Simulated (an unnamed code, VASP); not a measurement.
One calculation of SiNi, two programs

```
Si Ni
1.0
     3.35777    0.00000    0.00000
     0.00000    5.08783    0.00000
     0.00000    0.00000    5.52783
Si Ni
4 4
Cartesian
  0.8394 1.6354 0.4785
  2.5183 0.9085 3.2424
  0.8394 4.1793 2.2855
  2.5183 3.4525 5.0494
  2.5183 0.0473 1.0358
  0.8394 2.4966 3.7998
  2.5183 2.5912 1.7281
  0.8394 5.0405 4.4920
```

Alike in both runs: task single point; functional PBEsol; k mesh 10 × 7 × 6; occupations gaussian, width 0.1 eV; no spin polarisation.

```csv
,VASP,unnamed code
version,VASP 6.6.1,unnamed code
potentials or method,"VASP PAW PBE potentials, release 64 (Si, Ni)","scalar-relativistic, plane waves, PAW"
plane-wave cutoff (eV),520,420
valence electrons in the cell,56,88
```

```tsv
	VASP	unnamed code	unnamed code less VASP
gap on the k mesh at the Fermi level (eV)	none	none	-
pressure (GPa)	0.2	0.0	-0.19
traceless stress, the component that is largest in VASP (GPa)	1.01	0.92	-0.092
rms of the force components (eV/Å)	0.010	0.007	-0.0029
```

VASP's potentials were made for PBE, not for PBEsol. Atom by atom the forces differ by 0.006 eV/Å (rms over components). A gap of «none» marks a metal or a gap that the smearing closes. With one functional, cell and mesh, what is left measures potentials, basis and numerics. VASP's potentials hold 56 valence electrons a cell and the unnamed code's 88, so a difference there can come from the potentials and not from the codes.

Time and hardware:

|  | VASP | unnamed code |
| --- | --- | --- |
| wall time | not given | 6.5 s |
| run on | 1 core | 4 threads |
| processor | Intel Xeon Platinum 8488C (Sapphire Rapids) | Intel Xeon Platinum 8259CL (Skylake/Cascade Lake) |
| launch command | `mpirun -np 1 vasp_std > vasp.out` | `dft run input.yaml --threads 4 --pin off --max-ram 10240MiB --backend cpu --events-out ev --progress --plain --runs-dir out` |

Each run was timed once on a host shared with other jobs, which can slow it. A time includes anything else that the run computed. The unnamed code was a development build.
